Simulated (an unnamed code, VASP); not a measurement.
# One calculation of Be, two programs

```
CELL_PARAMETERS angstrom
-1.25022 1.25022 -1.25022
-1.25022 -1.25022 1.25022
0.00000 9.62262 9.62262
ATOMIC_POSITIONS crystal
Be 0.00000 0.00000 0.71457
Be 0.50000 0.50000 0.06495
Be 0.00000 0.00000 0.19487
Be 0.50000 0.50000 0.32480
Be 0.00000 0.00000 0.45472
Be 0.50000 0.50000 0.58465
```

Alike in both runs: task single point; functional PBE; k mesh 28 × 28 × 6; occupations gaussian, width 0.15 eV; no spin polarisation.

|  | VASP | unnamed code |
| --- | --- | --- |
| version | VASP 6.6.1 | unnamed code |
| potentials or method | VASP PAW PBE potentials, release 64 (Be) | scalar-relativistic, plane waves, PAW |
| plane-wave cutoff (eV) | 520 | 420 |
| valence electrons in the cell | 12 | 12 |

The unnamed code gave:

- gap on the k mesh at the Fermi level (eV): none
- pressure (GPa): -2.4
- traceless stress, the component that is largest in VASP (GPa): -3.46
- rms of the force components (eV/Å): 0.034

Problem. What did VASP give for the same quantities?

Solution. gap on the k mesh at the Fermi level (eV): none; pressure (GPa): -2.3; traceless stress, the component that is largest in VASP (GPa): -3.45; rms of the force components (eV/Å): 0.036.

Atom by atom the forces differ by 0.002 eV/Å (rms over components). A gap of «none» marks a metal or a gap that the smearing closes.

Run times:

|  | VASP | unnamed code |
| --- | --- | --- |
| wall time | not given | 20 s |
| run on | 1 core | 2 threads |
| processor | AMD EPYC 9R45 (Zen 5) | Arm Neoverse V1 |
| launch command | `mpirun -np 1 vasp_std > vasp.out` | `dft run input.yaml --threads 2 --pin off --max-ram 5120MiB --backend cpu --events-out ev --progress --plain --runs-dir out` |

Each time is that of a single run on a shared host, so it is rough. A time includes anything else that the run computed. The unnamed code was a development build. These times show the scale of the cost.
